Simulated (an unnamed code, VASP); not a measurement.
# One calculation of Cr, two programs

```xyz
2
Lattice="0.0000 2.6620 2.6620 2.6620 0.0000 2.6620 2.6620 2.6620 0.0000" Properties=species:S:1:pos:R:3 pbc="T T T"
Cr    0.6655    0.6655    0.6655
Cr    4.6586    4.6586    4.6586
```

Alike in both runs: task single point; functional PBE; k mesh 17 × 17 × 17; occupations fermi-dirac, width 0.05 eV; collinear spin.

|  | VASP | unnamed code |
| --- | --- | --- |
| version | VASP 6.6.1 | unnamed code |
| potentials or method | VASP PAW PBE potentials, release 64 (Cr_pv) | plane waves (420 eV) with PAW, scalar-relativistic |
| plane-wave cutoff (eV) | 520 | 420 |
| valence electrons in the cell | 24 | 28 |

|  | VASP | unnamed code | unnamed code less VASP |
| --- | --- | --- | --- |
| pressure (GPa) | 1.9 | 1.6 | -0.27 |
| net moment per atom (μB) | 0.00 | 0.00 | 0.000 |
| size of the moment on the site where the two differ most (μB) | 2.72 | 2.47 | -0.252 |

Site moments also hang on the region over which each program counts them. VASP's potentials hold 24 valence electrons a cell and the unnamed code's 28, so a difference there can come from the potentials and not from the codes.
